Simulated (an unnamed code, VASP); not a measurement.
Two plane-wave programs on As

The input POSCAR:

```
As
1.0
    1.7950784285      1.0363890139      5.0542643309
   -1.7950784285      1.0363890139      5.0542643309
    0.0000000000     -2.0727780278      5.0542643309
As
2
Direct
    0.7883402482      0.7883402482      0.7883402482
    0.2116597518      0.2116597518      0.2116597518
```

INCAR.step1

```
PREC = Accurate
ENCUT = 520
ISMEAR = 1
SIGMA = 0.1
LREAL = F
LASPH = T
NELM = 80
NBANDS = 12
GGA = PE
ALGO = Normal
EDIFF = 1E-4
LWAVE = T
LCHARG = F
```

The input INCAR.step2:

```
PREC = Accurate
ENCUT = 520
EDIFF = 1E-6
ISMEAR = 1
SIGMA = 0.1
LREAL = F
LASPH = T
NELM = 80
ALGO = Normal
ISIF = 2
LWAVE = F
LCHARG = F
METAGGA = R2SCAN
LMIXTAU = T
NBANDS = 12
ISTART = 1
```

File KPOINTS:

```
regular mesh
0
Gamma
  10 10 10
```

Input for the unnamed code:

```yaml
crystal:
  lattice:
    - [1.7950784285, 1.0363890139, 5.0542643309]
    - [-1.7950784285, 1.0363890139, 5.0542643309]
    - [0.0, -2.0727780278, 5.0542643309]
  atoms:
    - { symbol: As, position: [0.7883402482, 0.7883402482, 0.7883402482] }
    - { symbol: As, position: [0.2116597518, 0.2116597518, 0.2116597518] }
hamiltonian:
  xc: r2scan
  pseudopotentials:
    kind: paw
    paw:
      As: "pseudopotentials/As.paw"
basis:
  ecutwfc: 500
  fft_grid_basis: typed
kpoints:
  mp_grid: { grid: [10, 10, 10], shift: [0, 0, 0] }
magnetization:
  spin_polarized: false
scf:
  occupations: { method: methfessel_paxton, width: 0.1 }
  lower_state_search: "off"
output:
  stress: true
```

Alike in both runs: task single point; functional r2SCAN; k mesh 10 × 10 × 10; occupations methfessel-paxton of order 1, width 0.1 eV; no spin polarisation.

```csv
,VASP,unnamed code
version,VASP 6.6.1,unnamed code
potentials or method,"VASP PAW PBE potentials, release 64 (As)","plane waves (500 eV) with PAW, scalar-relativistic"
plane-wave cutoff (eV),520,500
valence electrons in the cell,10,30
```

|  | VASP | unnamed code | unnamed code less VASP |
| --- | --- | --- | --- |
| pressure (GPa) | 0.1 | 0.0 | -0.13 |
| traceless stress, the component that is largest in VASP (GPa) | 0.13 | 0.04 | -0.089 |

VASP's potentials were made for PBE, not for r2SCAN. VASP's potentials hold 10 valence electrons a cell and the unnamed code's 30, so a difference there can come from the potentials and not from the codes.

Run times:

- unnamed code: 8.7 s of wall time on 2 threads of an Arm Neoverse V1, started by `dft run input.yaml --threads 2 --pin off --max-ram 5120MiB --backend cpu --events-out ev --progress --plain --runs-dir out`.

Each time is that of a single run on a shared host, so it is rough. A time includes anything else that the run computed. The unnamed code was a development build.
